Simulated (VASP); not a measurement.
# Mn (Im-3m) in VASP: further runs

The runs below take Mn through electric field gradients, single point, with PBE.

All numbers are computed with VASP 6.6.1; they aren't measurements. Logs are shortened: lines on timing, memory, paths and dates and some standing lists are left out, and cuts for length are marked.

### Step 1. The cell of the first run

Symmetry: Im-3m, No. 229, cubic system. Conventional cell: a = 2.842 Å, b = 2.842 Å, c = 2.842 Å, α = 90.00°, β = 90.00°, γ = 90.00°. Within 3.2 Å of Mn (site symmetry m-3m) lie 14 Mn at 2.46 to 2.84 Å.

This isn't the form of Mn at room conditions, which is a 58-atom cubic cell.

### Step 2. Electric field gradients, PBE, collinear spin, ferromagnetic start (11.48 Å³/atom)

INCAR

```
SYSTEM = Mn
PREC = Accurate ; ENCUT = 520
EDIFF = 1E-8 ; ISMEAR = -1
SIGMA = 0.03 ; LREAL = .FALSE.
LASPH = .TRUE. ; NELM = 150
ALGO = Normal ; ISIF = 2
LWAVE = .FALSE. ; LCHARG = .FALSE.
ISPIN = 2 ; MAGMOM = 4
LORBIT = 11 ; LMAXMIX = 4
GGA = PE ; LEFG = .TRUE.
NBANDS = 16
```

KPOINTS

```
regular mesh
0
G
  20 20 20
  0 0 0
```

POSCAR

```
Mn
1.0
   -1.4211204114      1.4211204114      1.4211204114
    1.4211204114     -1.4211204114      1.4211204114
    1.4211204114      1.4211204114     -1.4211204114
Mn
1
Direct
    0.0000000000      0.0000000000      0.0000000000
```

Potentials or basis: VASP PAW PBE potentials, release 64 (Mn_pv).

The run is started by

```bash
$ cat potpaw_PBE.64/Mn_pv/POTCAR > POTCAR
$ mpirun -np 1 vasp_std > vasp.out
```

OUTCAR:

```text
SYSTEM = Mn
   PREC = Accurate
   ENCUT = 520
   EDIFF = 1E-8
   ISMEAR = -1
   LREAL = .FALSE.
   LASPH = .TRUE.
   NELM = 150
   ISIF = 2
   ISPIN = 2
   LORBIT = 11
   GGA = PE

 ion  position               nearest neighbor table
   1  0.000  0.000  0.000-

  LATTYP: Found a body centered cubic cell.
 ALAT       =     2.8422408228

  Lattice vectors:

 A1 = (  -1.4211204114,   1.4211204114,   1.4211204114)
 A2 = (   1.4211204114,  -1.4211204114,   1.4211204114)
 A3 = (   1.4211204114,   1.4211204114,  -1.4211204114)

Analysis of symmetry for initial positions (statically):
=====================================================================
 Subroutine PRICEL returns:
 Original cell was already a primitive cell.

 Routine SETGRP: Setting up the symmetry group for a
 body centered cubic supercell.

 Subroutine GETGRP returns: Found 48 space group operations
 (whereof 48 operations were pure point group operations)
 out of a pool of 48 trial point group operations.

The static configuration has the point symmetry O_h .

Analysis of symmetry for dynamics (positions and initial velocities):
=====================================================================
 Subroutine PRICEL returns:
 Original cell was already a primitive cell.

 Routine SETGRP: Setting up the symmetry group for a
 body centered cubic supercell.

 Subroutine GETGRP returns: Found 48 space group operations
 (whereof 48 operations were pure point group operations)
 out of a pool of 48 trial point group operations.

The dynamic configuration has the point symmetry O_h .

Analysis of structural, dynamic, and magnetic symmetry:
=====================================================================
 Subroutine PRICEL returns:
 Original cell was already a primitive cell.

 Routine SETGRP: Setting up the symmetry group for a
 body centered cubic supercell.

 Subroutine GETGRP returns: Found 48 space group operations
 (whereof 48 operations were pure point group operations)
 out of a pool of 48 trial point group operations.

The overall configuration has the point symmetry O_h .

 Subroutine INISYM returns: Found 48 space group operations
 (whereof 48 operations are pure point group operations),
 and found     1 'primitive' translations

----------------------------------------------------------------------------------------

                                     Primitive cell

  volume of cell :      11.4803

  direct lattice vectors                    reciprocal lattice vectors
    -1.421120411  1.421120411  1.421120411     0.000000000  0.351835070  0.351835070
     1.421120411 -1.421120411  1.421120411     0.351835070  0.000000000  0.351835070
     1.421120411  1.421120411 -1.421120411     0.351835070  0.351835070  0.000000000

  length of vectors
     2.461452756  2.461452756  2.461452756     0.497569928  0.497569928  0.497569928

  position of ions in fractional coordinates (direct lattice)
     0.000000000  0.000000000  0.000000000

  ion indices of the primitive-cell ions
   primitive index   ion index
                 1           1

----------------------------------------------------------------------------------------

 KPOINTS: regular mesh

Automatic generation of k-mesh.
 Grid dimensions read from file:
 generate k-points for:   20   20   20

 Generating k-lattice:

  Cartesian coordinates                     Fractional coordinates (reciprocal lattice)
     0.000000000  0.017591754  0.017591754     0.050000000  0.000000000  0.000000000
     0.017591754  0.000000000  0.017591754     0.000000000  0.050000000  0.000000000
     0.017591754  0.017591754  0.000000000     0.000000000  0.000000000  0.050000000

  Length of vectors
     0.024878496  0.024878496  0.024878496

  Shift w.r.t. Gamma in fractional coordinates (k-lattice)
     0.000000000  0.000000000  0.000000000

 Subroutine IBZKPT returns following result:
 ===========================================

 Found    256 irreducible k-points:

 Following reciprocal coordinates:
            Coordinates               Weight
  0.000000  0.000000  0.000000      1.000000
  0.050000  0.000000  0.000000     12.000000
  0.100000  0.000000  0.000000     12.000000
  0.150000  0.000000  0.000000     12.000000
  0.200000  0.000000  0.000000     12.000000
  0.250000  0.000000  0.000000     12.000000
[... 16 lines left out ...]
  0.200000  0.100000  0.000000     48.000000
  0.250000  0.100000  0.000000     48.000000
 [... further k-points ...]
   k-points           NKPTS =    256   k-points in BZ     NKDIM =    256   number of bands    NBANDS=     16
   number of dos      NEDOS =    301   number of ions     NIONS =      1
   total plane-waves  NPLWV =   5832
   dimension x,y,z NGX =    18 NGY =   18 NGZ =   18
   dimension x,y,z NGXF=    36 NGYF=   36 NGZF=   36
   ions per type =               1
   NGX,Y,Z   is equivalent  to a cutoff of  12.16, 12.16, 12.16 a.u.
   NGXF,Y,Z  is equivalent  to a cutoff of  24.31, 24.31, 24.31 a.u.
 SYSTEM =  Mn
   PREC   = accura    normal or accurate (medium, high low for compatibility)
   ISTART =      0    job   : 0-new  1-cont  2-samecut
   ICHARG =      2    charge: 1-file 2-atom 10-const
   ISPIN  =      2    spin polarized calculation?
   LNONCOLLINEAR =      F non collinear calculations
   LSORBIT =      F    spin-orbit coupling
   LASPH  =      T    aspherical Exc in radial PAW
   ENCUT  =  520.0 eV  38.22 Ry    6.18 a.u.   4.58  4.58  4.58*2*pi/ulx,y,z
   NELM   =    150;   NELMIN=  2; NELMDL= -5     # of ELM steps
   EDIFF  = 0.1E-07   stopping-criterion for ELM
   LREAL  =      F    real-space projection
   EDIFFG = 0.1E-06   stopping-criterion for IOM
   NSW    =      0    number of steps for IOM
   IBRION =     -1    ionic relax: 0-MD 1-quasi-New 2-CG
   NFREE  =      0    steps in history (QN), initial steepest desc. (CG)
   ISIF   =      2    stress and relaxation
   ISYM   =      2    0-nonsym 1-usesym 2-fastsym
   POTIM  = 0.5000    time-step for ionic-motion
   TEBEG  =    0.0;   TEEND  =   0.0 temperature during run
   PSTRESS=    0.0 pullay stress
   NELECT =      13.0000    total number of electrons
   NUPDOWN=      -1.0000    fix difference up-down
   EMIN   =  10.00;   EMAX   =-10.00  energy-range for DOS
   EFERMI =   0.00;   METHOD = LEGACY
   ISMEAR =    -1;   SIGMA  =   0.03  broadening in eV -4-tet -1-fermi 0-gaus
   EFERMI_NEDOS =   21; number of points for ismear=-14 and -15
   IALGO  =     38    algorithm
   IMIX   =      4    mixing-type and parameters
     AMIX     =   0.40;   BMIX     =  1.00
     AMIX_MAG =   1.60;   BMIX_MAG =  1.00
  volume/ion in A,a.u.               =      11.48        77.47
  Fermi-wavevector in a.u.,A,eV,Ry     =   1.706364  3.224561 39.615797  2.911679
  Thomas-Fermi vector in A             =   2.785414
   LORBIT       =     11    0 simple, 1 ext, 2 COOP (PROOUT), +10 PAW based schemes
   GGA     = PE    functional components
   LHFCALC =     F    Hartree Fock is set to
   AEXX    =    0.0000 exact exchange contribution
   IVDW    =     0    specifies the selected vdW correction
   LEPSILON=     F    determine dielectric tensor
   LRPA    =     F    only Hartree local field effects (RPA)
 spin polarized calculation
  energy-cutoff  :      520.00
  volume of cell :       11.48
 maximum number of plane-waves:       321
   NGX =  9   NGY =  9   NGZ =  9

 number of electron      13.0000021 magnetization       0.9637623

 Free energy of the ion-electron system (eV)
  ---------------------------------------------------
  ext. energy  EPLUGINS =         0.00000000
  ---------------------------------------------------
  free energy    TOTEN  =        -8.83612047 eV

  energy without entropy =       -8.82942372  energy(sigma->0) =       -8.83277210

 E-fermi :   9.7899     XC(G=0): -13.6183

 val. band max:        9.7865414960   @ k =  -0.3000   0.3000   0.3000
 cond. band min:       9.7953747965   @ k =   0.2000   0.1000   0.0000
 fundamental gap:      0.0088333005
 Fermi energy:         9.7898922491

 spin component 1

 k-point     1 :       0.0000    0.0000    0.0000
  band No.  band energies     occupation
      1     -38.5705      1.00000
      2     -38.5705      1.00000
      3     -38.5705      1.00000
      4       1.5224      1.00000
      5       8.1092      1.00000
      6       8.1092      1.00000
[... 8 lines left out ...]
     15      40.2675      0.00000
     16      43.3931      0.00000

 k-point     2 :       0.0500    0.0000    0.0000
  band No.  band energies     occupation
      1     -38.5858      1.00000
      2     -38.5754      1.00000
      3     -38.5706      1.00000
      4       1.6285      1.00000
      5       8.0746      1.00000
      6       8.1054      1.00000
[... 8 lines left out ...]
     15      40.2669      0.00000
     16      41.7687      0.00000
[... 387 lines left out ...]
      5       7.4390      1.00000
      6       7.6651      1.00000
[... 8 lines left out ...]
     15      39.8399      0.00000
     16      40.9275      0.00000

 k-point    24 :       0.2500    0.1000    0.0000
  band No.  band energies     occupation
      1     -38.9770      1.00000
      2     -38.7052      1.00000
      3     -38.5923      1.00000
      4       4.7051      1.00000
      5       7.2462      1.00000
      6       7.7140      1.00000
[... 8 lines left out ...]
     15      39.7274      0.00000
     16      41.2257      0.00000

 [... further k-points ...]

 spin component 2

 k-point     1 :       0.0000    0.0000    0.0000
  band No.  band energies     occupation
      1     -37.4700      1.00000
      2     -37.4700      1.00000
      3     -37.4700      1.00000
      4       1.6453      1.00000
      5       8.9067      1.00000
      6       8.9067      1.00000
[... 8 lines left out ...]
     15      41.8908      0.00000
     16      43.6873      0.00000

 k-point     2 :       0.0500    0.0000    0.0000
  band No.  band energies     occupation
      1     -37.4859      1.00000
      2     -37.4750      1.00000
      3     -37.4700      1.00000
      4       1.7518      1.00000
      5       8.8693      1.00000
      6       8.9010      1.00000
[... 8 lines left out ...]
     15      41.7935      0.00000
     16      42.1496      0.00000
[... 387 lines left out ...]
      5       8.1864      1.00000
      6       8.4054      1.00000
[... 8 lines left out ...]
     15      40.4167      0.00000
     16      42.1627      0.00000

 k-point    24 :       0.2500    0.1000    0.0000
  band No.  band energies     occupation
      1     -37.8939      1.00000
      2     -37.6097      1.00000
      3     -37.4927      1.00000
      4       4.9488      1.00000
      5       7.9802      1.00000
      6       8.3873      1.00000
[... 8 lines left out ...]
     15      40.3798      0.00000
     16      42.3405      0.00000

 [... further k-points ...]

------------------------ aborting loop because EDIFF is reached ----------------------------------------

  FORCE on cell =-STRESS in cart. coord.  units (eV):
  Direction    XX          YY          ZZ          XY          YZ          ZX
  --------------------------------------------------------------------------------------
  -------------------------------------------------------------------------------------
  Total       -0.7672297     -0.7672297     -0.7672297      0.0000000      0.0000000     -0.0000000
  in kB     -107.0738399   -107.0738399   -107.0738399      0.0000000      0.0000000     -0.0000000
  external PRESSURE =    -107.0738399 kB  Pullay stress =       0.0000000 kB

 VOLUME and BASIS-vectors are now :
 -----------------------------------------------------------------------------
  energy-cutoff  :      520.00
  volume of cell :       11.48
      direct lattice vectors                 reciprocal lattice vectors
    -1.421120411  1.421120411  1.421120411     0.000000000  0.351835070  0.351835070
     1.421120411 -1.421120411  1.421120411     0.351835070  0.000000000  0.351835070
     1.421120411  1.421120411 -1.421120411     0.351835070  0.351835070  0.000000000

 POSITION                                       TOTAL-FORCE (eV/Angst)
 -----------------------------------------------------------------------------------
      0.00000      0.00000      0.00000         0.000000     -0.000000      0.000000
 -----------------------------------------------------------------------------------
    total drift:                                0.000000      0.000000      0.000000

  FREE ENERGIE OF THE ION-ELECTRON SYSTEM (eV)
  ---------------------------------------------------
  free  energy   TOTEN  =        -8.8361204687 eV

  energy  without entropy=       -8.8294237231  energy(sigma->0) =       -8.83277210

 Electric field gradients (V/A^2)
---------------------------------------------------------------------
 ion       V_xx      V_yy      V_zz      V_xy      V_xz      V_yz
---------------------------------------------------------------------
   1       0.000    -0.000    -0.000    -0.005    -0.005    -0.005
---------------------------------------------------------------------

 Electric field gradients after diagonalization (V/A^2)
 (convention: |V_zz| > |V_xx| > |V_yy|)
----------------------------------------------------------------------
 ion       V_xx      V_yy      V_zz     asymmetry (V_yy - V_xx)/ V_zz
----------------------------------------------------------------------
   1       0.005     0.005    -0.010       0.000
----------------------------------------------------------------------

           NMR quadrupolar parameters

 Cq : quadrupolar parameter    Cq=e*Q*V_zz/h
 eta: asymmetry parameters     (V_yy - V_xx)/ V_zz
 Q  : nuclear electric quadrupole moment in mb (millibarn)
----------------------------------------------------------------------
 ion       Cq(MHz)       eta       Q (mb)
----------------------------------------------------------------------
   1      -0.000       0.000       1.000
----------------------------------------------------------------------

 total charge

# of ion       s       p       d       tot
------------------------------------------
    1        0.393   6.366   5.095  11.853

 magnetization (x)

# of ion       s       p       d       tot
------------------------------------------
    1       -0.005  -0.016   0.987   0.967
```

Run time: 41 s. Hardware: 1 thread of Intel Xeon 6975P-C (Granite Rapids), shared host; peak memory 0.18 GiB.

Results:

| Item | Value |
| --- | --- |
| Free energy | -8.8361 eV |
| Pressure | -10.7 GPa |
| Band gap on the k mesh | zero (filled and empty bands overlap) |
| Net moment | 0.96 μB per cell |
| Site moments | Mn +0.97 μB |
| Largest electric field gradient by atom | under 0.05 V/Å² on every atom |
| Valence electrons inside the program's atomic spheres | Mn 11.85 |

Levels at points of the mesh, in eV from the Fermi level:
Spin up:
```
           k point  band 3  band 4  band 5  band 6  band 7  band 8  band 9  band 10  band 11  band 12
(0.00, 0.00, 0.00)  -48.36   -8.27   -1.68   -1.68   -1.68   -0.10   -0.10    23.32    23.32    23.32
(0.50, 0.00, 0.00)  -48.36   -4.72   -2.97   -0.06    0.16    0.65    1.47     8.45    17.55    20.55
(0.50, 0.50, 0.50)  -48.79   -4.61   -4.61    1.15    1.15    1.15   10.11    10.11    10.11    16.33
```
Spin down:
| k point | band 4 | band 5 | band 6 | band 7 | band 8 | band 9 |
| --- | --- | --- | --- | --- | --- | --- |
| (0.00, 0.00, 0.00) | -8.14 | -0.88 | -0.88 | -0.88 | 1.12 | 1.12 |
| (0.50, 0.00, 0.00) | -4.17 | -2.26 | 0.75 | 1.04 | 1.40 | 2.40 |
| (0.50, 0.50, 0.50) | -3.81 | -3.81 | 2.06 | 2.06 | 2.06 | 10.27 |

Caveat: the cell stands under tension.

[end of part 1 of 2]
